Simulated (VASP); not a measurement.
# Cm2Si (Fm-3m) in VASP: single point with PBEsol

Aim: the single point of Cm2Si with PBEsol.

Everything below comes from runs of VASP 6.6.1. Logs are shortened: lines on timing, memory, paths and dates and some standing lists are left out, and cuts for length are marked.

## 1. The cell of the first run

Symmetry: Fm-3m, No. 225, cubic system. The conventional cell has a = 6.817 Å, b = 6.817 Å, c = 6.817 Å, α = 90.00°, β = 90.00°, γ = 90.00°. Cm (site symmetry -43m) has 4 Si at 2.95 Å and 6 Cm at 3.41 Å within 3.9 Å. Within 3.9 Å of Si (site symmetry m-3m) lie 8 Cm at 2.95 Å.

## 2. Single point, PBEsol, collinear spin

POSCAR

```
Cm2Si
1.0
    0.0000000000      3.4083688787      3.4083688787
    3.4083688787      0.0000000000      3.4083688787
    3.4083688787      3.4083688787      0.0000000000
Cm Si
2 1
Direct
    0.2500000000      0.2500000000      0.2500000000
    0.7500000000      0.7500000000      0.7500000000
    0.0000000000      0.0000000000      0.0000000000
```

INCAR.step1

```
SYSTEM = Cm2Si
  ALGO = Normal
  EDIFF = 1E-6
  ENCUT = 520
  GGA = PS
  ISIF = 2
  ISMEAR = 0
  ISPIN = 2
  LASPH = .True.
  LCHARG = .True.
  LMAXMIX = 6
  LREAL = .False.
  LWAVE = .False.
  MAGMOM = 7.51 7.51 0
  NBANDS = 31
  NELM = 150
  PREC = Accurate
  SIGMA = 0.05
```

KPOINTS.step1

```
k-points
0
Gamma
  8 8 8
  0 0 0
```

INCAR.step2

```
SYSTEM = Cm2Si
  ALGO = Normal
  EDIFF = 1E-6
  ENCUT = 520
  GGA = PS
  ICHARG = 11
  ISIF = 2
  ISMEAR = -5
  ISPIN = 2
  LASPH = .True.
  LCHARG = .False.
  LMAXMIX = 6
  LORBIT = 11
  LREAL = .False.
  LWAVE = .False.
  MAGMOM = 7.51 7.51 0
  NBANDS = 31
  NEDOS = 2001
  NELM = 150
  PREC = Accurate
  SIGMA = 0.05
```

KPOINTS.step2

```
k-points
0
Gamma
  12 12 12
  0 0 0
```

Potentials or basis: VASP PAW PBE potentials, release 64 (Cm, Si).

Run with:

```
cat potpaw_PBE.64/Cm/POTCAR potpaw_PBE.64/Si/POTCAR > POTCAR
cp INCAR.step1 INCAR
cp KPOINTS.step1 KPOINTS
mpirun -np 1 vasp_std > vasp.out
cp INCAR.step2 INCAR
cp KPOINTS.step2 KPOINTS
mpirun -np 1 vasp_std > vasp.out
```

OUTCAR:

```text
SYSTEM = Cm2Si
   EDIFF = 1E-6
   ENCUT = 520
   GGA = PS
   ICHARG = 11
   ISIF = 2
   ISMEAR = -5
   ISPIN = 2
   LASPH = .True.
   LORBIT = 11
   LREAL = .False.
   NELM = 150
   PREC = Accurate

 ion  position               nearest neighbor table
   1  0.250  0.250  0.250-   3 2.95   3 2.95   3 2.95   3 2.95   2 3.41   2 3.41   2 3.41   2 3.41
                             2 3.41   2 3.41
   2  0.750  0.750  0.750-   3 2.95   3 2.95   3 2.95   3 2.95   1 3.41   1 3.41   1 3.41   1 3.41
                             1 3.41   1 3.41
   3  0.000  0.000  0.000-   2 2.95   1 2.95   2 2.95   1 2.95   2 2.95   2 2.95   1 2.95   1 2.95

  LATTYP: Found a face centered cubic cell.
 ALAT       =     6.8167377574

  Lattice vectors:

 A1 = (   0.0000000000,   3.4083688787,   3.4083688787)
 A2 = (   3.4083688787,   0.0000000000,   3.4083688787)
 A3 = (   3.4083688787,   3.4083688787,   0.0000000000)

Analysis of symmetry for initial positions (statically):
=====================================================================
 Subroutine PRICEL returns:
 Original cell was already a primitive cell.

 Routine SETGRP: Setting up the symmetry group for a
 face centered cubic supercell.

 Subroutine GETGRP returns: Found 48 space group operations
 (whereof 48 operations were pure point group operations)
 out of a pool of 48 trial point group operations.

The static configuration has the point symmetry O_h .

Analysis of symmetry for dynamics (positions and initial velocities):
=====================================================================
 Subroutine PRICEL returns:
 Original cell was already a primitive cell.

 Routine SETGRP: Setting up the symmetry group for a
 face centered cubic supercell.

 Subroutine GETGRP returns: Found 48 space group operations
 (whereof 48 operations were pure point group operations)
 out of a pool of 48 trial point group operations.

The dynamic configuration has the point symmetry O_h .

Analysis of structural, dynamic, and magnetic symmetry:
=====================================================================
 Subroutine PRICEL returns:
 Original cell was already a primitive cell.

 Routine SETGRP: Setting up the symmetry group for a
 face centered cubic supercell.

 Subroutine GETGRP returns: Found 48 space group operations
 (whereof 48 operations were pure point group operations)
 out of a pool of 48 trial point group operations.

The overall configuration has the point symmetry O_h .

 Subroutine INISYM returns: Found 48 space group operations
 (whereof 48 operations are pure point group operations),
 and found     1 'primitive' translations

----------------------------------------------------------------------------------------

                                     Primitive cell

  volume of cell :      79.1899

  direct lattice vectors                    reciprocal lattice vectors
     0.000000000  3.408368879  3.408368879    -0.146697737  0.146697737  0.146697737
     3.408368879  0.000000000  3.408368879     0.146697737 -0.146697737  0.146697737
     3.408368879  3.408368879  0.000000000     0.146697737  0.146697737 -0.146697737

  length of vectors
     4.820161494  4.820161494  4.820161494     0.254087933  0.254087933  0.254087933

  position of ions in fractional coordinates (direct lattice)
     0.250000000  0.250000000  0.250000000
     0.750000000  0.750000000  0.750000000
     0.000000000  0.000000000  0.000000000

  ion indices of the primitive-cell ions
   primitive index   ion index
                 1           1
                 2           2
                 3           3

----------------------------------------------------------------------------------------

 KPOINTS: k-points

Automatic generation of k-mesh.
 Grid dimensions read from file:
 generate k-points for:   12   12   12

 Generating k-lattice:

  Cartesian coordinates                     Fractional coordinates (reciprocal lattice)
    -0.012224811  0.012224811  0.012224811     0.083333333  0.000000000  0.000000000
     0.012224811 -0.012224811  0.012224811     0.000000000  0.083333333  0.000000000
     0.012224811  0.012224811 -0.012224811     0.000000000  0.000000000  0.083333333

  Length of vectors
     0.021173994  0.021173994  0.021173994

  Shift w.r.t. Gamma in fractional coordinates (k-lattice)
     0.000000000  0.000000000  0.000000000

 TETIRR: Found    247 inequivalent tetrahedra from    10368

 Subroutine IBZKPT returns following result:
 ===========================================

 Found     72 irreducible k-points:

 Following reciprocal coordinates:
            Coordinates               Weight
  0.000000  0.000000  0.000000      1.000000
  0.083333  0.000000  0.000000      8.000000
  0.166667  0.000000  0.000000      8.000000
  0.250000  0.000000  0.000000      8.000000
  0.333333  0.000000  0.000000      8.000000
  0.416667  0.000000  0.000000      8.000000
[... 16 lines left out ...]
  0.500000  0.166667  0.000000     24.000000
 -0.416667  0.166667  0.000000     24.000000
 [... further k-points ...]
   k-points           NKPTS =     72   k-points in BZ     NKDIM =     72   number of bands    NBANDS=     31
   number of dos      NEDOS =   2001   number of ions     NIONS =      3
   total plane-waves  NPLWV =  46656
   dimension x,y,z NGX =    36 NGY =   36 NGZ =   36
   dimension x,y,z NGXF=    72 NGYF=   72 NGZF=   72
   ions per type =               2   1
   NGX,Y,Z   is equivalent  to a cutoff of  12.42, 12.42, 12.42 a.u.
   NGXF,Y,Z  is equivalent  to a cutoff of  24.83, 24.83, 24.83 a.u.
 SYSTEM =  Cm2Si
   PREC   = accura    normal or accurate (medium, high low for compatibility)
   ISTART =      0    job   : 0-new  1-cont  2-samecut
   ICHARG =     11    charge: 1-file 2-atom 10-const
   ISPIN  =      2    spin polarized calculation?
   LNONCOLLINEAR =      F non collinear calculations
   LSORBIT =      F    spin-orbit coupling
   LASPH  =      T    aspherical Exc in radial PAW
   ENCUT  =  520.0 eV  38.22 Ry    6.18 a.u.   8.96  8.96  8.96*2*pi/ulx,y,z
   NELM   =    150;   NELMIN=  2; NELMDL=  0     # of ELM steps
   EDIFF  = 0.1E-05   stopping-criterion for ELM
   LREAL  =      F    real-space projection
   EDIFFG = 0.1E-04   stopping-criterion for IOM
   NSW    =      0    number of steps for IOM
   IBRION =     -1    ionic relax: 0-MD 1-quasi-New 2-CG
   NFREE  =      0    steps in history (QN), initial steepest desc. (CG)
   ISIF   =      2    stress and relaxation
   ISYM   =      2    0-nonsym 1-usesym 2-fastsym
   POTIM  = 0.5000    time-step for ionic-motion
   TEBEG  =    0.0;   TEEND  =   0.0 temperature during run
   PSTRESS=    0.0 pullay stress
   NELECT =      40.0000    total number of electrons
   NUPDOWN=      -1.0000    fix difference up-down
   EMIN   =  10.00;   EMAX   =-10.00  energy-range for DOS
   EFERMI =   0.00;   METHOD = LEGACY
   ISMEAR =    -5;   SIGMA  =   0.05  broadening in eV -4-tet -1-fermi 0-gaus
   EFERMI_NEDOS =   21; number of points for ismear=-14 and -15
   IALGO  =     38    algorithm
   IMIX   =      4    mixing-type and parameters
     AMIX     =   0.40;   BMIX     =  1.00
     AMIX_MAG =   1.60;   BMIX_MAG =  1.00
  volume/ion in A,a.u.               =      26.40       178.13
  Fermi-wavevector in a.u.,A,eV,Ry     =   1.303782  2.463790 23.127821  1.699847
  Thomas-Fermi vector in A             =   2.434761
   LORBIT       =     11    0 simple, 1 ext, 2 COOP (PROOUT), +10 PAW based schemes
   GGA     = PS    functional components
   LHFCALC =     F    Hartree Fock is set to
   AEXX    =    0.0000 exact exchange contribution
   IVDW    =     0    specifies the selected vdW correction
   LEPSILON=     F    determine dielectric tensor
   LRPA    =     F    only Hartree local field effects (RPA)
 spin polarized calculation
 Fermi weights with tetrahedron method with Bloechl corrections
  energy-cutoff  :      520.00
  volume of cell :       79.19
 maximum number of plane-waves:      2158

 number of electron      40.0000001 magnetization      14.9710878

 Free energy of the ion-electron system (eV)
  ---------------------------------------------------
  ext. energy  EPLUGINS =         0.00000000
  ---------------------------------------------------
  free energy    TOTEN  =       -42.88120616 eV

  energy without entropy =      -42.88120616  energy(sigma->0) =      -42.88120616

 E-fermi :   8.7283     XC(G=0): -10.7774

 val. band max:        8.8151835814   @ k =   0.4167   0.0833   0.0000
 cond. band min:       8.6959132111   @ k =  -0.0833   0.0833   0.0000
 fundamental gap:     -0.1192703703
 Fermi energy:         8.7283445589

 spin component 1

 k-point     1 :       0.0000    0.0000    0.0000
  band No.  band energies     occupation
      1     -43.3704      1.00000
      2     -43.2733      1.00000
      3     -13.5131      1.00000
      4     -13.5131      1.00000
      5     -13.5131      1.00000
      6     -12.8346      1.00000
[... 23 lines left out ...]
     30      13.8495      0.00000
     31      13.8502      0.00000

 k-point     2 :       0.0833    0.0000    0.0000
  band No.  band energies     occupation
      1     -43.3687      1.00000
      2     -43.2750      1.00000
      3     -13.5062      1.00000
      4     -13.5032      1.00000
      5     -13.5032      1.00000
      6     -12.8533      1.00000
[... 23 lines left out ...]
     30      13.1784      0.00000
     31      13.5406      0.00000

 k-point     3 :       0.1667    0.0000    0.0000
  band No.  band energies     occupation
      1     -43.3638      1.00000
      2     -43.2797      1.00000
      3     -13.4853      1.00000
      4     -13.4738      1.00000
      5     -13.4738      1.00000
      6     -12.9059      1.00000
[... 703 lines left out ...]
     30      10.3792      0.00000
     31      10.6982      0.00000

 k-point    24 :      -0.4167    0.1667    0.0000
  band No.  band energies     occupation
      1     -43.3245      1.00000
      2     -43.3184      1.00000
      3     -13.5676      1.00000
      4     -13.3812      1.00000
      5     -13.3423      1.00000
      6     -13.0901      1.00000
[... 23 lines left out ...]
     30      10.1945      0.00000
     31      10.5353      0.00000

 [... further k-points ...]

 spin component 2

 k-point     1 :       0.0000    0.0000    0.0000
  band No.  band energies     occupation
      1     -39.6886      1.00000
      2     -39.5732      1.00000
      3     -10.7900      1.00000
      4     -10.7900      1.00000
      5     -10.7900      1.00000
      6     -10.0346      1.00000
[... 23 lines left out ...]
     30      15.2181      0.00000
     31      15.2197      0.00000

 k-point     2 :       0.0833    0.0000    0.0000
  band No.  band energies     occupation
      1     -39.6866      1.00000
      2     -39.5751      1.00000
      3     -10.7838      1.00000
      4     -10.7794      1.00000
      5     -10.7794      1.00000
      6     -10.0588      1.00000
[... 23 lines left out ...]
     30      14.4333      0.00000
     31      14.8613      0.00000

 k-point     3 :       0.1667    0.0000    0.0000
  band No.  band energies     occupation
      1     -39.6807      1.00000
      2     -39.5808      1.00000
      3     -10.7650      1.00000
      4     -10.7478      1.00000
      5     -10.7478      1.00000
      6     -10.1258      1.00000
[... 703 lines left out ...]
     30      11.9563      0.00000
     31      12.0856      0.00000

 k-point    24 :      -0.4167    0.1667    0.0000
  band No.  band energies     occupation
      1     -39.6339      1.00000
      2     -39.6266      1.00000
      3     -10.8895      1.00000
      4     -10.6752      1.00000
      5     -10.6162      1.00000
      6     -10.3291      1.00000
[... 23 lines left out ...]
     30      11.9527      0.00000
     31      12.0842      0.00000

 [... further k-points ...]

------------------------ aborting loop because EDIFF is reached ----------------------------------------

  FORCE on cell =-STRESS in cart. coord.  units (eV):
  Direction    XX          YY          ZZ          XY          YZ          ZX
  --------------------------------------------------------------------------------------
  -------------------------------------------------------------------------------------
  Total       -0.1711697     -0.1711697     -0.1711697      0.0000000     -0.0000000     -0.0000000
  in kB       -3.4631219     -3.4631219     -3.4631219      0.0000000     -0.0000000     -0.0000000
  external PRESSURE =      -3.4631219 kB  Pullay stress =       0.0000000 kB

 VOLUME and BASIS-vectors are now :
 -----------------------------------------------------------------------------
  energy-cutoff  :      520.00
  volume of cell :       79.19
      direct lattice vectors                 reciprocal lattice vectors
     0.000000000  3.408368879  3.408368879    -0.146697737  0.146697737  0.146697737
     3.408368879  0.000000000  3.408368879     0.146697737 -0.146697737  0.146697737
     3.408368879  3.408368879  0.000000000     0.146697737  0.146697737 -0.146697737

 POSITION                                       TOTAL-FORCE (eV/Angst)
 -----------------------------------------------------------------------------------
      1.70418      1.70418      1.70418        -0.000000      0.000000     -0.000000
      5.11255      5.11255      5.11255         0.000000     -0.000000      0.000000
      0.00000      0.00000      0.00000         0.000000     -0.000000      0.000000
 -----------------------------------------------------------------------------------
    total drift:                                0.000000      0.000000      0.000000

  FREE ENERGIE OF THE ION-ELECTRON SYSTEM (eV)
  ---------------------------------------------------
  free  energy   TOTEN  =       -42.8812061648 eV

  energy  without entropy=      -42.8812061648  energy(sigma->0) =      -42.88120616

 total charge

# of ion       s       p       d       f       tot
--------------------------------------------------
    1        2.207   6.200   0.881   6.966  16.255
    2        2.207   6.200   0.881   6.966  16.255
    3        0.773   0.933   0.000   0.000   1.706
--------------------------------------------------
tot          5.187  13.334   1.763  13.932  34.216

 magnetization (x)

# of ion       s       p       d       f       tot
--------------------------------------------------
    1        0.040  -0.057   0.364   6.624   6.971
    2        0.040  -0.057   0.364   6.624   6.971
    3       -0.021  -0.047   0.000   0.000  -0.067
--------------------------------------------------
tot          0.059  -0.162   0.728  13.249  13.875
```

Wall time 3.4 min (1 thread of Intel Xeon 6975P-C (Granite Rapids), shared host); peak memory 0.43 GiB.

What came out:

| Item | Value |
| --- | --- |
| Net moment | 14.97 μB per cell |
| Site moments | Cm +6.97; Si -0.07 μB |
| Valence electrons inside the program's atomic spheres | Cm 16.25; Si 1.71 |

Caveat: the magnetic or orbital state may not be the lowest; the PAW data sets were made with another functional, which shifts forces and pressure a little; spin-orbit coupling is left out, which moves the levels of the heavy elements.
